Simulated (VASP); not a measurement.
Write the native input for VASP 6.6.1 that does the following.

| Item | Value |
| --- | --- |
| Task | G0W0 quasiparticle levels |
| Functional | PBE |
| Potentials or basis | VASP PAW PBE potentials, release 64 (Cu_GW, I_GW) |
| Cutoff | 500 eV |
| k mesh | 6 × 6 × 6 |
| Occupations | gaussian, width 0.01 eV |
| Spin | no spin polarisation |
| Dipole correction | no |
| GW scheme | G0W0 |
| GW iterations | 1 |
| Cutoff of the response function | 100 |
| Frequency points | 96 |
| Empty bands | 80 |
| Further INCAR settings | ALGO = EVGW0; EDIFF = 1e-08; NBANDS = 89 |

CuI:

```
Cu I
1.0
     0.00000    3.03150    3.03150
     3.03150    0.00000    3.03150
     3.03150    3.03150    0.00000
Cu I
1 1
Direct
  0.75000 0.75000 0.75000
  0.00000 0.00000 0.00000
```

These files were run (other wordings do the same):

POSCAR

```
CuI
1.0
    0.0000000000      3.0315000000      3.0315000000
    3.0315000000      0.0000000000      3.0315000000
    3.0315000000      3.0315000000      0.0000000000
Cu I
1 1
Direct
    0.7500000000      0.7500000000      0.7500000000
    0.0000000000      0.0000000000      0.0000000000
```

INCAR.step1

```
ALGO = Normal
EDIFF = 1E-8
ENCUT = 500
GGA = PE
ISMEAR = 0
LASPH = T
LCHARG = F
LREAL = F
LWAVE = T
NELM = 80
PREC = Accurate
SIGMA = 0.01
```

INCAR.step2

```
ALGO = Exact
EDIFF = 1E-8
ENCUT = 500
GGA = PE
ISMEAR = 0
ISTART = 1
LASPH = T
LCHARG = F
LOPTICS = T
LREAL = F
LWAVE = T
NBANDS = 89
NELM = 1
PREC = Accurate
SIGMA = 0.01
```

INCAR.step3

```
ALGO = EVGW0
EDIFF = 1E-8
ENCUT = 500
ENCUTGW = 100.0
GGA = PE
ISMEAR = 0
ISTART = 1
LASPH = T
LCHARG = F
LREAL = F
LWAVE = F
NBANDS = 89
NBANDSGW = 17
NELMGW = 1
NOMEGA = 96
OMEGAMAX = 20
PREC = Accurate
PRECFOCK = Fast
SIGMA = 0.01
```

KPOINTS

```
k-points
0
Gamma
  6 6 6
```

Potentials or basis: VASP PAW PBE potentials, release 64 (Cu_GW, I_GW).

The run is started by

```sh
$ cat potpaw_PBE.64/Cu_GW/POTCAR potpaw_PBE.64/I_GW/POTCAR > POTCAR
$ cp INCAR.step1 INCAR
$ mpirun -np 1 vasp_std > vasp.out
$ cp INCAR.step2 INCAR
$ mpirun -np 1 vasp_std > vasp.out
$ cp INCAR.step3 INCAR
$ mpirun -np 1 vasp_std > vasp.out
```

It gave:

| Item | Value |
| --- | --- |
| Quasiparticle gap | 2.28 eV |
| Least direct quasiparticle gap | 2.28 eV |
| Band gap of the starting levels on the mesh | 1.11 eV |
| Least direct gap of the starting levels on the mesh | 1.11 eV |

Caveat: bands, screening cutoff and mesh are small and nothing is extrapolated, so the quasiparticle values aren't converged; spin-orbit coupling is left out, which moves the levels of the heavy elements.

It took 9.1 min on 1 thread of Intel(R) Xeon(R) 6975P-C (Granite Rapids) (shared host), peak memory 0.86 GiB.
